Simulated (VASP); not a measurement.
# AcI2 (Fm-3m) in VASP: a series of runs, part 3 of 3

VASP 6.6.1.

### Step 4. Single point, PBEsol (41.31 Å³/atom)

This run uses another cell than the first one, of 41.31 Å³/atom.

The input, INCAR:

```
ALGO = Normal ; EDIFF = 1E-7
ENCUT = 520 ; GGA = PS
ISIF = 2 ; ISMEAR = 0
LASPH = T ; LCHARG = F
LREAL = F ; LWAVE = F
NBANDS = 20 ; NELM = 100
PREC = Accurate ; SIGMA = 0.05
```

The input, KPOINTS:

```
k-points
0
Gamma
  8 8 8
```

The input, POSCAR:

```
AcI2
1.0
    0.0000000000      3.9570640535      3.9570640535
    3.9570640535      0.0000000000      3.9570640535
    3.9570640535      3.9570640535      0.0000000000
Ac I
1 2
Direct
    0.0000000000      0.0000000000      0.0000000000
    0.2500000000      0.2500000000      0.2500000000
    0.7500000000      0.7500000000      0.7500000000
```

Potentials or basis: VASP PAW PBE potentials, release 64 (Ac, I).

The run is started by

```bash
$ cat potpaw_PBE.64/Ac/POTCAR potpaw_PBE.64/I/POTCAR > POTCAR
$ mpirun -np 1 vasp_std > vasp.out
```

OUTCAR:

```text
EDIFF = 1E-7
   ENCUT = 520
   GGA = PS
   ISIF = 2
   ISMEAR = 0
   LASPH = T
   LREAL = F
   NELM = 100
   PREC = Accurate

 ion  position               nearest neighbor table
   1  0.000  0.000  0.000-   3 3.43   3 3.43   3 3.43   2 3.43   3 3.43   2 3.43   2 3.43   2 3.43

   2  0.250  0.250  0.250-   1 3.43   1 3.43   1 3.43   1 3.43
   3  0.750  0.750  0.750-   1 3.43   1 3.43   1 3.43   1 3.43

  LATTYP: Found a face centered cubic cell.
 ALAT       =     7.9141281070

  Lattice vectors:

 A1 = (   0.0000000000,   3.9570640535,   3.9570640535)
 A2 = (   3.9570640535,   0.0000000000,   3.9570640535)
 A3 = (   3.9570640535,   3.9570640535,   0.0000000000)

Analysis of symmetry for initial positions (statically):
=====================================================================
 Subroutine PRICEL returns:
 Original cell was already a primitive cell.

 Routine SETGRP: Setting up the symmetry group for a
 face centered cubic supercell.

 Subroutine GETGRP returns: Found 48 space group operations
 (whereof 48 operations were pure point group operations)
 out of a pool of 48 trial point group operations.
[... 159 lines left out ...]
  ---------------------------------------------------
  ext. energy  EPLUGINS =         0.00000000
  ---------------------------------------------------
  free energy    TOTEN  =       -11.60602799 eV

  energy without entropy =      -11.59849702  energy(sigma->0) =      -11.60226251

 E-fermi :   6.6511     XC(G=0):  -8.7691

 val. band max:        6.6327852614   @ k =  -0.3750   0.3750   0.1250
 cond. band min:       6.6656613673   @ k =   0.2500   0.1250   0.0000
 fundamental gap:      0.0328761058
 Fermi energy:         6.6510518924

 k-point     1 :       0.0000    0.0000    0.0000
  band No.  band energies     occupation
      1     -30.5448      2.00000
      2     -10.2809      2.00000
      3     -10.2809      2.00000
      4     -10.2809      2.00000
      5      -8.7585      2.00000
      6      -7.7732      2.00000
[... 541 lines left out ...]
     19       9.2764      0.00000
     20       9.4066      0.00000

 [... further k-points ...]
[... 5 lines left out ...]
  --------------------------------------------------------------------------------------
  -------------------------------------------------------------------------------------
  Total       -0.4908459     -0.4908459     -0.4908459      0.0000000     -0.0000000      0.0000000
  in kB       -6.3460940     -6.3460940     -6.3460940      0.0000000     -0.0000000      0.0000000
  external PRESSURE =      -6.3460940 kB  Pullay stress =       0.0000000 kB

 VOLUME and BASIS-vectors are now :
 -----------------------------------------------------------------------------
  energy-cutoff  :      520.00
  volume of cell :      123.92
      direct lattice vectors                 reciprocal lattice vectors
     0.000000000  3.957064053  3.957064053    -0.126356307  0.126356307  0.126356307
     3.957064053  0.000000000  3.957064053     0.126356307 -0.126356307  0.126356307
     3.957064053  3.957064053  0.000000000     0.126356307  0.126356307 -0.126356307

 POSITION                                       TOTAL-FORCE (eV/Angst)
 -----------------------------------------------------------------------------------
      0.00000      0.00000      0.00000         0.000000      0.000000      0.000000
      1.97853      1.97853      1.97853        -0.000000     -0.000000     -0.000000
      5.93560      5.93560      5.93560         0.000000      0.000000      0.000000
 -----------------------------------------------------------------------------------
    total drift:                               -0.000000     -0.000000     -0.000000

  FREE ENERGIE OF THE ION-ELECTRON SYSTEM (eV)
  ---------------------------------------------------
  free  energy   TOTEN  =       -11.6060279926 eV

  energy  without entropy=      -11.5984970177  energy(sigma->0) =      -11.60226251
```

OSZICAR:

```text
N       E                     dE             d eps       ncg     rms          rms(c)
DAV:   1     0.215783228927E+03    0.21578E+03   -0.92675E+03  1160   0.104E+03
DAV:   2     0.118852554061E+02   -0.20390E+03   -0.19996E+03  1464   0.237E+02
DAV:   3    -0.101955920546E+02   -0.22081E+02   -0.21876E+02  1620   0.840E+01
DAV:   4    -0.116205095785E+02   -0.14249E+01   -0.14187E+01  2256   0.213E+01
DAV:   5    -0.116348117435E+02   -0.14302E-01   -0.14275E-01  1640   0.186E+00    0.107E+01
DAV:   6    -0.116127417064E+02    0.22070E-01   -0.41280E-02  1960   0.106E+00    0.651E+00
DAV:   7    -0.116058532119E+02    0.68885E-02   -0.50302E-02  1496   0.124E+00    0.173E-01
DAV:   8    -0.116059172494E+02   -0.64037E-04   -0.32748E-03  1916   0.352E-01    0.737E-02
DAV:   9    -0.116059915737E+02   -0.74324E-04   -0.22911E-04  1720   0.776E-02    0.461E-02
DAV:  10    -0.116060197209E+02   -0.28147E-04   -0.54354E-05  1604   0.400E-02    0.133E-02
DAV:  11    -0.116060265434E+02   -0.68225E-05   -0.77450E-06  1892   0.151E-02    0.549E-03
DAV:  12    -0.116060277193E+02   -0.11759E-05   -0.29165E-06  1528   0.847E-03    0.343E-03
DAV:  13    -0.116060279141E+02   -0.19484E-06   -0.53376E-07  1668   0.335E-03    0.773E-04
DAV:  14    -0.116060279926E+02   -0.78506E-07   -0.65722E-08  1208   0.113E-03
   1 F= -.11606028E+02 E0= -.11602263E+02  d E =-.753097E-02
```

stdout:

```text
POSCAR found type information on POSCAR AcI
 POSCAR found :  2 types and       3 ions
 scaLAPACK will be used
 -----------------------------------------------------------------------------
|                                                                             |
|                                                                             |
|     You enforced a specific xc type in the INCAR file but a different       |
|     I HOPE YOU KNOW WHAT YOU ARE DOING!                                     |
|                                                                             |
 -----------------------------------------------------------------------------

 LDA part: xc-table for (Slater+PW92), standard interpolation
 POSCAR, INCAR and KPOINTS ok, starting setup
 FFT: planning ... GRIDC
 FFT: planning ... GRID_SOFT
 FFT: planning ... GRID
 WAVECAR not read
 entering main loop
```

Wall time 70 s (1 thread of Intel Xeon 6975P-C (Granite Rapids), shared host); peak memory 0.31 GiB.

What came out:

```yaml
Free_energy: -11.6060 eV
Pressure: -0.6 GPa
Band_gap_on_the_k_mesh: zero (an odd number of electrons rules out a gap without spin polarisation)
```

Caveat: the PAW data sets were made with another functional, which shifts forces and pressure a little; spin-orbit coupling is left out, which moves the levels of the heavy elements; an odd number of electrons without spin polarisation forces a metal; a magnetic or distorted state may lie lower.

### Step 5. Summary

```csv
cell,gap on the mesh (eV),pressure (GPa)
"a = 5.856 Å, angles 60.0°, 3 atoms",none,-3.6
"a = 5.809 Å, angles 60.0°, 3 atoms",none,-3.3
"a = 5.596 Å, angles 60.0°, 3 atoms",none,-0.6
```

Alike in all rows: task single point; level PBEsol; potentials or basis VASP PAW PBE potentials, release 64 (Ac, I); no spin polarisation; k mesh 8 × 8 × 8; cutoff (eV) 520; smearing gaussian 0.05 eV.

Caveats: the PAW data sets were made with another functional, which shifts forces and pressure a little; spin-orbit coupling is left out, which moves the levels of the heavy elements; an odd number of electrons without spin polarisation forces a metal; a magnetic or distorted state may lie lower; the cell stands under tension (at least some runs).

Absolute energies hang on the potentials; compare differences alone.

The gap in the log of VASP goes by the Fermi energy; the results here count the filled bands.